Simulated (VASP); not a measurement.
Wanted: the native input for a VASP 6.6.1 run.

```
Task                   : single point
Functional             : r2SCAN
Dispersion             : D3(BJ)
Potentials or basis    : VASP PAW PBE potentials, release 64 (O, H, Li_sv)
Cutoff                 : 720 eV
k mesh                 : 1 × 1 × 1
Occupations            : fermi-dirac, width 0.02 eV
Spin                   : no spin polarisation
Dipole correction      : no
Further INCAR settings : ALGO = Normal; EDIFF = 1e-06; NBANDS = 56
```

The system is LiH17O9.

```xyz
27
Lattice="6.7028 0.0000 0.0000 0.0000 6.7190 0.0000 0.0000 0.0000 6.6931" Properties=species:S:1:pos:R:3 pbc="T T T"
O     5.7971    0.8998    0.3063
O     3.5063    5.4334    3.1024
O     0.0334    5.3389    1.8972
O     4.1398    4.0763    5.4547
O     4.3999    1.2560    3.2340
O     1.9432    2.2008    4.6944
O     2.6418    0.3105    0.8123
O     2.0615    3.5332    0.9057
O     0.4815    2.0735    2.4108
H     5.9789    1.5300    1.0778
H     5.8748    1.5016   -0.4660
H     4.0242    6.2198    3.1462
H     3.7682    5.0191    3.8799
H    -0.3751    6.0041    1.3505
H    -0.1381    4.4677    1.5593
H     3.4569    3.4136    5.1361
H     3.9537    4.0875    6.3804
H     3.7355    1.6219    2.6158
H     5.2127    1.7444    2.9716
H     1.5024    2.2138    3.8320
H     2.6463    1.5486    4.6436
H     3.5993    0.6011    0.8398
H     2.2058    0.8748    0.1589
H     1.9713    3.1024    0.0051
H     1.4310    3.0642    1.5651
H     0.8213    1.1855    2.1311
Li    2.0994    5.3639    1.8056
```

One way to write it, as run:

POSCAR

```
LiH17O9
1.0
    6.7028450000      0.0000000000      0.0000000000
    0.0000000000      6.7189670000      0.0000000000
    0.0000000000      0.0000000000      6.6930970000
O H Li
9 17 1
Direct
    0.8648715583      0.1339193956      0.0457635680
    0.5231062332      0.8086659750      0.4635223425
    0.0049829587      0.7946013130      0.2834562236
    0.6176183397      0.6066855217      0.8149739948
    0.6564227578      0.1869334974      0.4831843913
    0.2899067486      0.3275503511      0.7013793465
    0.3941311488      0.0462124609      0.1213638470
    0.3075559706      0.5258546440      0.1353185229
    0.0718351685      0.3086039863      0.3601920008
    0.8919943696      0.2277135756      0.1610315822
    0.8764636509      0.2234867354     -0.0696239723
    0.6003719316      0.9257077762      0.4700663983
    0.5621791941      0.7470047107      0.5796868027
   -0.0559613120      0.8936046270      0.2017750527
   -0.0206031916      0.6649385240      0.2329713733
    0.5157362284      0.5080542887      0.7673727125
    0.5898540098      0.6083524447      0.9532806711
    0.5573006686      0.2413912734      0.3908205723
    0.7776846996      0.2596232427      0.4439798198
    0.2241436286      0.3294851723      0.5725301755
    0.3948025055      0.2304818583      0.6937894371
    0.5369809387      0.0894631571      0.1254725578
    0.3290841426      0.1301985856      0.0237408781
    0.2940989983      0.4617376451      0.0007619791
    0.2134914354      0.4560522473      0.2338379378
    0.1225300600      0.1764408130      0.3184026767
    0.3132102861      0.7983221230      0.2697704814
```

INCAR.step1

```
SYSTEM = LiH17O9
  PREC = Accurate
  ENCUT = 720
  ISMEAR = -1
  SIGMA = 0.02
  LREAL = .False.
  LASPH = .True.
  NELM = 120
  NBANDS = 56
  GGA = PE
  ALGO = Normal
  EDIFF = 1E-5
  LWAVE = .True.
  LCHARG = .False.
  GGA_COMPAT = .False.
```

INCAR.step2

```
SYSTEM = LiH17O9
  PREC = Accurate
  ENCUT = 720
  EDIFF = 1E-6
  ISMEAR = -1
  SIGMA = 0.02
  LREAL = .False.
  LASPH = .True.
  NELM = 120
  ALGO = Normal
  ISIF = 2
  LWAVE = .False.
  LCHARG = .False.
  METAGGA = R2SCAN
  LMIXTAU = .True.
  IVDW = 12
  VDW_S6 = 1.0
  VDW_S8 = 0.78981345
  VDW_A1 = 0.49484001
  VDW_A2 = 5.73083694
  NBANDS = 56
  ISTART = 1
  GGA_COMPAT = .False.
```

KPOINTS

```
regular mesh
0
Gamma
  1 1 1
  0 0 0
```

Potentials or basis: VASP PAW PBE potentials, release 64 (O, H, Li_sv).

The run is started by

```bash
$ cat potpaw_PBE.64/O/POTCAR potpaw_PBE.64/H/POTCAR potpaw_PBE.64/Li_sv/POTCAR > POTCAR
$ cp INCAR.step1 INCAR
$ mpirun -np 1 vasp_gam > vasp.out
$ cp INCAR.step2 INCAR
$ mpirun -np 1 vasp_gam > vasp.out
```

Results of the run:

```json
{
  "Pressure": "-1.1 GPa",
  "Largest force": "3.304 eV/Å",
  "Dispersion energy per atom": "-0.017 eV"
}
```

Caveat: the k points lie up to 0.94 Å⁻¹ apart, too coarse for converged energies, forces and pressures; the atoms stand as in a frame of molecular dynamics; the PAW data sets were made with another functional, which shifts forces and pressure a little.

Run time: 4.5 min on 1 thread of Intel Xeon 8481C, with other jobs on the host, peak memory 0.53 GiB.
